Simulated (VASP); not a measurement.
# SnSeS in VASP: further runs, part 2 of 2

VASP 6.6.1. The steps go on from the part before.

## 4. Single point, PBE+D3(BJ) (biaxial strain +0.070, then relaxed in part)

INCAR reads:

```
PREC = Accurate
ENCUT = 400
EDIFF = 1E-6
ISMEAR = 0
SIGMA = 0.02
LREAL = F
LASPH = T
NELM = 120
ALGO = Normal
ISIF = 2
LWAVE = F
LCHARG = T
LDIPOL = T
IDIPOL = 3
DIPOL = 0.5 0.5 0.500
GGA = PE
IVDW = 12
LELF = T
LVHAR = T
LVACPOTAV = T
NBANDS = 20
GGA_COMPAT = F
NELMDL = -8
```

KPOINTS reads:

```
Automatic mesh
0
Gamma
  9 9 1
```

POSCAR reads:

```
SnSeS
1.0
    4.0072788470      0.0000000000      0.0000000000
   -2.0036394235      3.4704052816      0.0000000000
    0.0000000000      0.0000000000     32.0000000000
Sn S Se
1 1 1
Direct
    0.0000000000      0.0000000000      0.5016339462
    0.3333333333      0.6666666667      0.5444794879
    0.6666666667      0.3333333333      0.4538865659
```

Potentials or basis: VASP PAW PBE potentials, release 64 (Sn_d, S, Se).

Started as:

```sh
> cat potpaw_PBE.64/Sn_d/POTCAR potpaw_PBE.64/S/POTCAR potpaw_PBE.64/Se/POTCAR > POTCAR
> mpirun -np 1 vasp_std > vasp.out
```

OUTCAR:

```text
PREC = Accurate
   ENCUT = 400
   EDIFF = 1E-6
   ISMEAR = 0
   LREAL = F
   LASPH = T
   NELM = 120
   ISIF = 2
   GGA = PE
   IVDW = 12
   NELMDL = -8
 IVDW          = 12

 ion  position               nearest neighbor table
   1  0.000  0.000  0.502-   2 2.69   2 2.69   2 2.69   3 2.77   3 2.77   3 2.77
   2  0.333  0.667  0.544-   1 2.69   1 2.69   1 2.69
   3  0.667  0.333  0.454-   1 2.77   1 2.77   1 2.77

  LATTYP: Found a hexagonal cell.
 ALAT       =     4.0072788470
 C/A-ratio  =     7.9854687487

  Lattice vectors:

 A1 = (   4.0072788470,   0.0000000000,   0.0000000000)
 A2 = (  -2.0036394235,   3.4704052816,   0.0000000000)
 A3 = (   0.0000000000,   0.0000000000,  32.0000000000)

Analysis of symmetry for initial positions (statically):
=====================================================================
 Subroutine PRICEL returns:
 Original cell was already a primitive cell.

 Routine SETGRP: Setting up the symmetry group for a
 hexagonal supercell.

 Subroutine GETGRP returns: Found  6 space group operations
 (whereof  6 operations were pure point group operations)
 out of a pool of 24 trial point group operations.

The static configuration has the point symmetry C_3v.

Analysis of symmetry for dynamics (positions and initial velocities):
=====================================================================
 Subroutine PRICEL returns:
 Original cell was already a primitive cell.

 Routine SETGRP: Setting up the symmetry group for a
 hexagonal supercell.

 Subroutine GETGRP returns: Found  6 space group operations
 (whereof  6 operations were pure point group operations)
 out of a pool of 24 trial point group operations.

The dynamic configuration has the point symmetry C_3v.

 Subroutine INISYM returns: Found  6 space group operations
 (whereof  6 operations are pure point group operations),
 and found     1 'primitive' translations

[... 105 lines left out ...]
  Fermi-wavevector in a.u.,A,eV,Ry     =   0.635242  1.200434  5.490396  0.403533
  Thomas-Fermi vector in A             =   1.699509
   LORBIT       =      0    0 simple, 1 ext, 2 COOP (PROOUT), +10 PAW based schemes
   GGA     = PE    functional components
   LHFCALC =     F    Hartree Fock is set to
   AEXX    =    0.0000 exact exchange contribution
   IVDW    =    12    specifies the selected vdW correction
   LEPSILON=     F    determine dielectric tensor
   LRPA    =     F    only Hartree local field effects (RPA)
 non-spin polarized calculation
 Gauss-broadening in eV      SIGMA  =   0.02
  energy-cutoff  :      400.00
  volume of cell :      445.02
 maximum number of plane-waves:      8205
 NGX is ok and might be reduce to    28
   NGX = 13   NGY = 13   NGZ =105

 number of electron      25.9999994 magnetization

 dipolmoment           0.000000      0.000000      0.024471 electrons x Angstroem

 Free energy of the ion-electron system (eV)
  ---------------------------------------------------
  ext. energy  EPLUGINS =         0.00000000
  ---------------------------------------------------
  free energy    TOTEN  =       -12.31522060 eV

  energy without entropy =      -12.31522060  energy(sigma->0) =      -12.31522060

 E-fermi :  -4.7805     XC(G=0):  -1.9852

 val. band max:       -4.8687715259   @ k =   0.2222   0.2222   0.0000
 cond. band min:      -3.6772342047   @ k =   0.0000   0.0000   0.0000
 fundamental gap:      1.1915373212
 Fermi energy:        -4.7805338789

 k-point     1 :       0.0000    0.0000    0.0000
  band No.  band energies     occupation
      1     -25.7477      2.00000
      2     -25.7472      2.00000
      3     -25.7472      2.00000
      4     -25.7186      2.00000
      5     -25.7186      2.00000
      6     -17.5974      2.00000
[... 265 lines left out ...]
     19       3.4347      0.00000
     20       3.8262      0.00000

------------------------ aborting loop because EDIFF is reached ----------------------------------------

 vacuum level on the upper side and lower side of the slab       (xc-potential included)        -0.030        -0.251

 Edisp (eV)   -0.63996

 E8    (eV) :    -0.2905

  FORCE on cell =-STRESS in cart. coord.  units (eV):
  Direction    XX          YY          ZZ          XY          YZ          ZX
  --------------------------------------------------------------------------------------
  -------------------------------------------------------------------------------------
  Total      -3.61663    -3.61663    -0.01006     0.00000     0.00000    -0.00000
  in kB     -13.02071   -13.02071    -0.03622     0.00000     0.00000    -0.00000
  external pressure =       -8.69 kB  Pullay stress =        0.00 kB

 VOLUME and BASIS-vectors are now :
 -----------------------------------------------------------------------------
  energy-cutoff  :      400.00
  volume of cell :      445.02
      direct lattice vectors                 reciprocal lattice vectors
     4.007278847  0.000000000  0.000000000     0.249545898  0.144075392  0.000000000
    -2.003639424  3.470405282  0.000000000     0.000000000  0.288150783  0.000000000
     0.000000000  0.000000000 32.000000000     0.000000000  0.000000000  0.031250000

 POSITION                                       TOTAL-FORCE (eV/Angst)
 -----------------------------------------------------------------------------------
      0.00000      0.00000     16.05229         0.000000     -0.000000      0.001010
     -0.00000      2.31360     17.42334        -0.000000     -0.000000      0.006106
      2.00364      1.15680     14.52437        -0.000000      0.000000     -0.007116
 -----------------------------------------------------------------------------------
    total drift:                               -0.000000     -0.000000      0.001074

  FREE ENERGIE OF THE ION-ELECTRON SYSTEM (eV)
  ---------------------------------------------------
  free  energy   TOTEN  =       -12.9551762780 eV

  energy  without entropy=      -12.9551762780  energy(sigma->0) =      -12.95517628

 vacuum level on the upper side and lower side of the slab         1.930         1.612
```

OSZICAR:

```text
N       E                     dE             d eps       ncg     rms          rms(c)
DAV:   1     0.165333111040E+03    0.16533E+03   -0.92540E+03   568   0.776E+02
DAV:   2     0.948381112283E+01   -0.15585E+03   -0.15208E+03   652   0.196E+02
DAV:   3    -0.120676351190E+02   -0.21551E+02   -0.21411E+02   596   0.803E+01
[... 16 lines left out ...]
DAV:  20    -0.123152093913E+02   -0.13256E-04   -0.96070E-07   520   0.284E-03    0.107E-03
DAV:  21    -0.123152158236E+02   -0.64322E-05   -0.37343E-07   536   0.197E-03    0.538E-04
DAV:  22    -0.123152182059E+02   -0.23823E-05   -0.10639E-07   512   0.913E-04    0.610E-04
DAV:  23    -0.123152197962E+02   -0.15902E-05   -0.28359E-08   480   0.656E-04    0.273E-04
DAV:  24    -0.123152206050E+02   -0.80883E-06   -0.11677E-08   456   0.391E-04
   1 F= -.12955176E+02 E0= -.12955176E+02  d E =-.294244E-11
```

Run time: 3 min. Hardware: 1 thread of Intel Xeon 8481C, shared host; peak memory 0.45 GiB.

What came out:

```yaml
Free_energy: -12.9552 eV
Largest_force: 0.007 eV/Å
Band_gap_on_the_k_mesh: 1.19 eV (least direct gap 1.36 eV)
Dispersion_energy_per_atom: -0.213 eV
Ionisation_potential_of_the_upper_face: 6.80 eV
```

Forces on the atoms (eV/Å):
```
Sn   0.000  0.000  0.001
S    0.000  0.000  0.006
Se   0.000  0.000 -0.007
```

Caveat: the cell differs from its parent crystal (biaxial strain +0.070, then relaxed in part); spin-orbit coupling is left out, which moves the levels of the heavy elements.

## 5. Single point, PBE+D3(BJ)

This run uses another cell than the first one.

INCAR reads:

```
  PREC = Accurate
  ENCUT = 400
  EDIFF = 1E-6
  ISMEAR = 0
  SIGMA = 0.1
  LREAL = False
  LASPH = True
  NELM = 120
  ALGO = Normal
  ISIF = 2
  LWAVE = False
  LCHARG = True
  LDIPOL = True
  IDIPOL = 3
  DIPOL = 0.5 0.5 0.500
  GGA = PE
  IVDW = 12
  LELF = True
  LVHAR = True
  LVACPOTAV = True
  NBANDS = 20
  GGA_COMPAT = False
  NELMDL = -8
```

KPOINTS reads:

```
Automatic mesh
0
Gamma
  6 6 1
```

POSCAR reads:

```
SnSeS
1.0
    3.4231934400      0.0000000000      0.0000000000
   -1.7115967200      2.9645724811      0.0000000000
    0.0000000000      0.0000000000     32.0000000000
Sn S Se
1 1 1
Direct
    0.0000000000      0.0000000000      0.5000000000
    0.3333333333      0.6666666667      0.5453659278
    0.6666666667      0.3333333333      0.4546340722
```

Started as:

```sh
> cat potpaw_PBE.64/Sn_d/POTCAR potpaw_PBE.64/S/POTCAR potpaw_PBE.64/Se/POTCAR > POTCAR
> mpirun -np 1 vasp_std > vasp.out
```

Wall time 1.9 min (1 thread of Intel Xeon (Emerald Rapids), shared host); peak memory 0.35 GiB.

The run converged. Its results:

```
Free energy                : -11.9221 eV
Largest force              : 4.406 eV/Å
Band gap on the k mesh     : 1.38 eV (least direct gap 1.87 eV)
Dispersion energy per atom : -0.298 eV
```

Forces on the atoms (eV/Å):
```
Sn   0.000  0.000  2.444
S    0.000  0.000  1.962
Se   0.000  0.000 -4.406
```

Levels at points of the mesh, in eV from the valence-band top:
```csv
k point,band 11,band 12,band 13,band 14,band 15,band 16
"(0.00, 0.00, 0.00)",-0.68,0.00,0.00,3.37,3.90,5.21
"(0.50, 0.00, 0.00)",-3.05,-1.18,-0.50,1.38,4.43,5.36
```

Caveat: spin-orbit coupling is left out, which moves the levels of the heavy elements.

## 6. Overview

```csv
task,cell,k mesh,cutoff (eV),smearing,gap on the mesh (eV),largest force (eV/Å)
relaxation of the atoms,"atoms relaxed from a = 3.932, b = 3.793, c = 32.000 Å, angles 90.0, 90.0, 121.2°, 3 atoms, atomic positions A",9 × 9 × 1,520,gaussian 0.02 eV,0.84,0.01
single point,"a = 3.670, b = 3.670, c = 32.000 Å, angles 90.0, 90.0, 120.0°, 3 atoms, atomic positions B",9 × 9 × 1,400,gaussian 0.02 eV,0.85,0.01
single point,"a = 4.007, b = 4.007, c = 32.000 Å, angles 90.0, 90.0, 120.0°, 3 atoms, atomic positions C",9 × 9 × 1,400,gaussian 0.02 eV,1.19,0.01
single point,"a = 3.423, b = 3.423, c = 32.000 Å, angles 90.0, 90.0, 120.0°, 3 atoms, atomic positions D",6 × 6 × 1,400,gaussian 0.1 eV,1.38,4.41
```

Alike in all rows: level PBE+D3(BJ); potentials or basis VASP PAW PBE potentials, release 64 (Sn_d, S, Se); no spin polarisation.

Caveats: spin-orbit coupling is left out, which moves the levels of the heavy elements.

Absolute energies hang on the potentials; compare differences alone.
